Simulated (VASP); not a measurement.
# Ba2SnC6 (P4/mmm) in VASP: single point with PBE

Aim: the single point of Ba2SnC6 with PBE.

Everything below comes from runs of VASP 6.6.1. Logs are shortened: lines on timing, memory, paths and dates and some standing lists are left out, and cuts for length are marked.

## Step 1: The cell of the first run

Symmetry: P4/mmm, No. 123, tetragonal system. The conventional cell has a = 4.257 Å, b = 4.257 Å, c = 8.342 Å, α = 90.00°, β = 90.00°, γ = 90.00°. Within 3.5 Å of Ba (site symmetry mmm) lie 6 C at 2.62 to 2.94 Å and 4 Ba at 3.01 Å. Sn (site symmetry 4/mmm) has 10 C at 2.14 to 2.63 Å within 2.8 Å. Within 3.1 Å of C (site symmetry 2mm) lie 7 C at 2.21 to 3.09 Å and 1 Ba at 2.62 Å and 2 Sn at 2.63 Å. C (site symmetry 4mm) has 1 Sn at 2.14 Å and 4 C at 2.21 Å within 2.8 Å.

The cell was generated, and may not be a known phase.

## Step 2: Single point, PBE

INCAR reads:

```
PREC = Accurate ; ENCUT = 1300
EDIFF = 1E-6 ; ISMEAR = 0
SIGMA = 0.1 ; LREAL = False
LASPH = True ; NELM = 120
ALGO = Normal ; ISIF = 2
LWAVE = False ; LCHARG = True
GGA = PE ; LELF = True
LVHAR = True ; NBANDS = 39
GGA_COMPAT = False
```

KPOINTS reads:

```
Automatic mesh
0
Gamma
  4 4 2
```

POSCAR reads:

```
Ba2SnC6
1.0
    4.2571312785      0.0000000000      0.0000000000
    0.0000000000      4.2571312785      0.0000000000
    0.0000000000      0.0000000000      8.3419366260
Ba Sn C
2 1 6
Direct
    0.0000000000      0.5000000000      0.5000000000
    0.5000000000      0.0000000000      0.5000000000
    0.5000000000      0.5000000000      0.0000000000
    0.0000000000      0.5000000000      0.8146353157
    0.5000000000      0.0000000000      0.8146353157
    0.0000000000      0.5000000000      0.1853646843
    0.5000000000      0.0000000000      0.1853646843
    0.5000000000      0.5000000000      0.7433349122
    0.5000000000      0.5000000000      0.2566650878
```

Potentials or basis: VASP PAW PBE potentials, release 64 (Ba_sv, Sn_d, C_h).

Started as:

```bash
$ cat potpaw_PBE.64/Ba_sv/POTCAR potpaw_PBE.64/Sn_d/POTCAR potpaw_PBE.64/C_h/POTCAR > POTCAR
$ mpirun -np 1 vasp_std > vasp.out
```

OUTCAR:

```text
PREC = Accurate
   ENCUT = 1300
   EDIFF = 1E-6
   ISMEAR = 0
   LREAL = False
   LASPH = True
   NELM = 120
   ISIF = 2
   GGA = PE

 ion  position               nearest neighbor table
   1  0.000  0.500  0.500-   4 2.62   6 2.62   8 2.94   9 2.94   8 2.94   9 2.94   2 3.01   2 3.01
                             2 3.01   2 3.01
   2  0.500  0.000  0.500-   5 2.62   7 2.62   8 2.94   9 2.94   8 2.94   9 2.94   1 3.01   1 3.01
                             1 3.01   1 3.01
   3  0.500  0.500  0.000-   8 2.14   9 2.14   6 2.63   7 2.63   4 2.63   5 2.63   5 2.63   7 2.63
                             4 2.63   6 2.63
   4  0.000  0.500  0.815-   1 2.62   3 2.63   3 2.63
   5  0.500  0.000  0.815-   2 2.62   3 2.63   3 2.63
   6  0.000  0.500  0.185-   1 2.62   3 2.63   3 2.63
   7  0.500  0.000  0.185-   2 2.62   3 2.63   3 2.63
   8  0.500  0.500  0.743-   3 2.14   2 2.94   1 2.94   2 2.94   1 2.94
   9  0.500  0.500  0.257-   3 2.14   2 2.94   1 2.94   2 2.94   1 2.94

  LATTYP: Found a simple tetragonal cell.
 ALAT       =     4.2571312785
 C/A-ratio  =     1.9595206444

  Lattice vectors:

 A1 = (   4.2571312785,   0.0000000000,   0.0000000000)
 A2 = (   0.0000000000,   4.2571312785,   0.0000000000)
 A3 = (   0.0000000000,   0.0000000000,   8.3419366260)

Analysis of symmetry for initial positions (statically):
=====================================================================
 Subroutine PRICEL returns:
 Original cell was already a primitive cell.

 Routine SETGRP: Setting up the symmetry group for a
 simple tetragonal supercell.

 Subroutine GETGRP returns: Found 16 space group operations
 (whereof 16 operations were pure point group operations)
 out of a pool of 16 trial point group operations.

The static configuration has the point symmetry D_4h.

Analysis of symmetry for dynamics (positions and initial velocities):
=====================================================================
 Subroutine PRICEL returns:
 Original cell was already a primitive cell.

 Routine SETGRP: Setting up the symmetry group for a
 simple tetragonal supercell.

 Subroutine GETGRP returns: Found 16 space group operations
 (whereof 16 operations were pure point group operations)
 out of a pool of 16 trial point group operations.

The dynamic configuration has the point symmetry D_4h.

 Subroutine INISYM returns: Found 16 space group operations
 (whereof 16 operations are pure point group operations),
 and found     1 'primitive' translations

----------------------------------------------------------------------------------------

                                     Primitive cell

  volume of cell :     151.1823

  direct lattice vectors                    reciprocal lattice vectors
     4.257131279  0.000000000  0.000000000     0.234899968  0.000000000  0.000000000
     0.000000000  4.257131279  0.000000000     0.000000000  0.234899968  0.000000000
     0.000000000  0.000000000  8.341936626     0.000000000  0.000000000  0.119876240

  length of vectors
     4.257131279  4.257131279  8.341936626     0.234899968  0.234899968  0.119876240

  position of ions in fractional coordinates (direct lattice)
     0.000000000  0.500000000  0.500000000
     0.500000000  0.000000000  0.500000000
     0.500000000  0.500000000  0.000000000
     0.000000000  0.500000000  0.814635316
     0.500000000  0.000000000  0.814635316
     0.000000000  0.500000000  0.185364684
     0.500000000  0.000000000  0.185364684
     0.500000000  0.500000000  0.743334912
     0.500000000  0.500000000  0.256665088

  ion indices of the primitive-cell ions
   primitive index   ion index
                 1           1
                 2           2
                 3           3
                 4           4
                 5           5
                 6           6
                 7           7
                 8           8
                 9           9

----------------------------------------------------------------------------------------

 KPOINTS: Automatic mesh

Automatic generation of k-mesh.
 Grid dimensions read from file:
 generate k-points for:    4    4    2

 Generating k-lattice:

  Cartesian coordinates                     Fractional coordinates (reciprocal lattice)
     0.058724992  0.000000000  0.000000000     0.250000000  0.000000000  0.000000000
     0.000000000  0.058724992  0.000000000     0.000000000  0.250000000  0.000000000
     0.000000000  0.000000000  0.059938120     0.000000000  0.000000000  0.500000000

  Length of vectors
     0.058724992  0.058724992  0.059938120

  Shift w.r.t. Gamma in fractional coordinates (k-lattice)
     0.000000000  0.000000000  0.000000000

 Subroutine IBZKPT returns following result:
 ===========================================

 Found     12 irreducible k-points:

 Following reciprocal coordinates:
            Coordinates               Weight
  0.000000  0.000000  0.000000      1.000000
  0.250000  0.000000  0.000000      4.000000
  0.500000  0.000000  0.000000      2.000000
  0.250000  0.250000  0.000000      4.000000
  0.500000  0.250000  0.000000      4.000000
  0.500000  0.500000  0.000000      1.000000
  0.000000  0.000000  0.500000      1.000000
  0.250000  0.000000  0.500000      4.000000
  0.500000  0.000000  0.500000      2.000000
  0.250000  0.250000  0.500000      4.000000
  0.500000  0.250000  0.500000      4.000000
  0.500000  0.500000  0.500000      1.000000
   k-points           NKPTS =     12   k-points in BZ     NKDIM =     12   number of bands    NBANDS=     39
   number of dos      NEDOS =    301   number of ions     NIONS =      9
   total plane-waves  NPLWV = 245000
   dimension x,y,z NGX =    50 NGY =   50 NGZ =   98
   dimension x,y,z NGXF=   100 NGYF=  100 NGZF=  196
   ions per type =               2   1   6
   NGX,Y,Z   is equivalent  to a cutoff of  19.53, 19.53, 19.53 a.u.
   NGXF,Y,Z  is equivalent  to a cutoff of  39.05, 39.05, 39.06 a.u.
 SYSTEM =  unknown system
   PREC   = accura    normal or accurate (medium, high low for compatibility)
   ISTART =      0    job   : 0-new  1-cont  2-samecut
   ICHARG =      2    charge: 1-file 2-atom 10-const
   ISPIN  =      1    spin polarized calculation?
   LNONCOLLINEAR =      F non collinear calculations
   LSORBIT =      F    spin-orbit coupling
   LASPH  =      T    aspherical Exc in radial PAW
   ENCUT  = 1300.0 eV  95.55 Ry    9.77 a.u.  12.52 12.52 24.52*2*pi/ulx,y,z
   NELM   =    120;   NELMIN=  2; NELMDL= -5     # of ELM steps
   EDIFF  = 0.1E-05   stopping-criterion for ELM
   LREAL  =      F    real-space projection
   EDIFFG = 0.1E-04   stopping-criterion for IOM
   NSW    =      0    number of steps for IOM
   IBRION =     -1    ionic relax: 0-MD 1-quasi-New 2-CG
   NFREE  =      0    steps in history (QN), initial steepest desc. (CG)
   ISIF   =      2    stress and relaxation
   ISYM   =      2    0-nonsym 1-usesym 2-fastsym
   POTIM  = 0.5000    time-step for ionic-motion
   TEBEG  =    0.0;   TEEND  =   0.0 temperature during run
   PSTRESS=    0.0 pullay stress
   NELECT =      58.0000    total number of electrons
   NUPDOWN=      -1.0000    fix difference up-down
   EMIN   =  10.00;   EMAX   =-10.00  energy-range for DOS
   EFERMI =   0.00;   METHOD = LEGACY
   ISMEAR =     0;   SIGMA  =   0.10  broadening in eV -4-tet -1-fermi 0-gaus
   EFERMI_NEDOS =   21; number of points for ismear=-14 and -15
   IALGO  =     38    algorithm
   IMIX   =      4    mixing-type and parameters
     AMIX     =   0.40;   BMIX     =  1.00
     AMIX_MAG =   1.60;   BMIX_MAG =  1.00
  volume/ion in A,a.u.               =      16.80       113.36
  Fermi-wavevector in a.u.,A,eV,Ry     =   1.189553  2.247929 19.252742  1.415037
  Thomas-Fermi vector in A             =   2.325658
   LORBIT       =      0    0 simple, 1 ext, 2 COOP (PROOUT), +10 PAW based schemes
   GGA     = PE    functional components
   LHFCALC =     F    Hartree Fock is set to
   AEXX    =    0.0000 exact exchange contribution
   IVDW    =     0    specifies the selected vdW correction
   LEPSILON=     F    determine dielectric tensor
   LRPA    =     F    only Hartree local field effects (RPA)
 non-spin polarized calculation
 Gauss-broadening in eV      SIGMA  =   0.10
  energy-cutoff  :     1300.00
  volume of cell :      151.18
 maximum number of plane-waves:     16119
   NGX = 25   NGY = 25   NGZ = 49

 number of electron      58.0000000 magnetization

 Free energy of the ion-electron system (eV)
  ---------------------------------------------------
  ext. energy  EPLUGINS =         0.00000000
  ---------------------------------------------------
  free energy    TOTEN  =       -36.14205549 eV

  energy without entropy =      -36.11374779  energy(sigma->0) =      -36.12790164

 E-fermi :   4.7396     XC(G=0): -10.2282

 val. band max:        4.6858392106   @ k =   0.0000   0.0000   0.5000
 cond. band min:       4.7551887512   @ k =   0.5000   0.0000   0.5000
 fundamental gap:      0.0693495407
 Fermi energy:         4.7395996651

 k-point     1 :       0.0000    0.0000    0.0000
  band No.  band energies     occupation
      1     -24.2990      2.00000
      2     -22.5478      2.00000
      3     -17.0510      2.00000
      4     -17.0198      2.00000
      5     -16.9881      2.00000
      6     -16.9068      2.00000
[... 31 lines left out ...]
     38       7.3380      0.00000
     39       7.3905      0.00000

 k-point     2 :       0.2500    0.0000    0.0000
  band No.  band energies     occupation
      1     -24.0701      2.00000
      2     -22.8361      2.00000
      3     -17.0498      2.00000
      4     -17.0119      2.00000
      5     -16.9898      2.00000
      6     -16.9128      2.00000
[... 31 lines left out ...]
     38       7.4693      0.00000
     39       7.8555      0.00000

 k-point     3 :       0.5000    0.0000    0.0000
  band No.  band energies     occupation
      1     -23.4837      2.00000
      2     -23.4813      2.00000
      3     -17.0488      2.00000
      4     -17.0037      2.00000
      5     -16.9916      2.00000
      6     -16.9188      2.00000
[... 31 lines left out ...]
     38       7.5077      0.00000
     39       8.0821      0.00000

 k-point     4 :       0.2500    0.2500    0.0000
  band No.  band energies     occupation
      1     -23.8888      2.00000
      2     -23.0114      2.00000
      3     -17.0483      2.00000
      4     -17.0041      2.00000
      5     -16.9917      2.00000
      6     -16.9125      2.00000
[... 31 lines left out ...]
     38       8.3437      0.00000
     39       8.4073      0.00000
[... 250 lines left out ...]
     38       7.8946      0.00000
     39       8.7274      0.00000

 k-point    11 :       0.5000    0.2500    0.5000
  band No.  band energies     occupation
      1     -23.4483      2.00000
      2     -23.4471      2.00000
      3     -17.0472      2.00000
      4     -16.9960      2.00000
      5     -16.9935      2.00000
      6     -16.9182      2.00000
[... 31 lines left out ...]
     38       6.9705      0.00000
     39       7.5137      0.00000

 k-point    12 :       0.5000    0.5000    0.5000
  band No.  band energies     occupation
      1     -23.4122      2.00000
      2     -23.4122      2.00000
      3     -17.0455      2.00000
      4     -16.9955      2.00000
      5     -16.9880      2.00000
      6     -16.9178      2.00000
[... 31 lines left out ...]
     38       7.3657      0.00000
     39       7.5166      0.00000

------------------------ aborting loop because EDIFF is reached ----------------------------------------

  FORCE on cell =-STRESS in cart. coord.  units (eV):
  Direction    XX          YY          ZZ          XY          YZ          ZX
  --------------------------------------------------------------------------------------
  -------------------------------------------------------------------------------------
  Total        1.6356762      1.6356762      2.3470845      0.0000000      0.0000000      0.0000000
  in kB       17.3343259     17.3343259     24.8735825      0.0000000      0.0000000      0.0000000
  external PRESSURE =      19.8474114 kB  Pullay stress =       0.0000000 kB

 VOLUME and BASIS-vectors are now :
 -----------------------------------------------------------------------------
  energy-cutoff  :     1300.00
  volume of cell :      151.18
      direct lattice vectors                 reciprocal lattice vectors
     4.257131279  0.000000000  0.000000000     0.234899968  0.000000000  0.000000000
     0.000000000  4.257131279  0.000000000     0.000000000  0.234899968  0.000000000
     0.000000000  0.000000000  8.341936626     0.000000000  0.000000000  0.119876240

 POSITION                                       TOTAL-FORCE (eV/Angst)
 -----------------------------------------------------------------------------------
      0.00000      2.12857      4.17097        -0.000000     -0.000000      0.000000
      2.12857      0.00000      4.17097        -0.000000     -0.000000      0.000000
      2.12857      2.12857      0.00000        -0.000000     -0.000000      0.000000
      0.00000      2.12857      6.79564        -0.000000     -0.000000      0.171419
      2.12857      0.00000      6.79564        -0.000000     -0.000000      0.171419
      0.00000      2.12857      1.54630        -0.000000     -0.000000     -0.171419
      2.12857      0.00000      1.54630        -0.000000     -0.000000     -0.171419
      2.12857      2.12857      6.20085         0.000000      0.000000      0.112670
      2.12857      2.12857      2.14108        -0.000000      0.000000     -0.112670
 -----------------------------------------------------------------------------------
    total drift:                                0.000000     -0.000000     -0.000000

  FREE ENERGIE OF THE ION-ELECTRON SYSTEM (eV)
  ---------------------------------------------------
  free  energy   TOTEN  =       -36.1420554856 eV

  energy  without entropy=      -36.1137477851  energy(sigma->0) =      -36.12790164
```

Wall time 3.6 min (1 thread of Intel Xeon 6975P-C (Granite Rapids), shared host); peak memory 0.68 GiB.

Results:

```
Free energy            : -36.1421 eV
Pressure               : 2.0 GPa
Largest force          : 0.171 eV/Å
Band gap on the k mesh : zero (bands 29 and 30 overlap by 1.21 eV)
```

Forces on the atoms (eV/Å):
```
Ba   0.000  0.000  0.000
Ba   0.000  0.000  0.000
Sn   0.000  0.000  0.000
C    0.000  0.000  0.171
C    0.000  0.000  0.171
C    0.000  0.000 -0.171
C    0.000  0.000 -0.171
C    0.000  0.000  0.113
C    0.000  0.000 -0.113
```

Levels at points of the mesh, in eV from the Fermi level:
| k point | band 27 | band 28 | band 29 | band 30 | band 31 | band 32 |
| --- | --- | --- | --- | --- | --- | --- |
| (0.00, 0.00, 0.00) | -1.17 | -1.01 | -0.44 | 0.65 | 0.65 | 0.72 |
| (0.50, 0.00, 0.00) | -0.63 | -0.38 | -0.32 | 0.32 | 0.94 | 0.95 |
| (0.50, 0.50, 0.00) | 0.10 | 0.63 | 0.63 | 0.92 | 0.95 | 1.22 |
| (0.00, 0.00, 0.50) | -0.75 | -0.44 | -0.32 | -0.05 | 0.12 | 0.47 |
| (0.50, 0.00, 0.50) | -0.67 | -0.65 | -0.14 | -0.09 | 0.02 | 1.10 |
| (0.50, 0.50, 0.50) | -0.99 | 0.73 | 0.75 | 0.78 | 0.78 | 0.84 |

Caveat: the k points lie up to 0.38 Å⁻¹ apart, too coarse for converged energies and pressures of a metal; spin-orbit coupling is left out, which moves the levels of the heavy elements.

The gap in the log of VASP goes by the Fermi energy; the results here count the filled bands.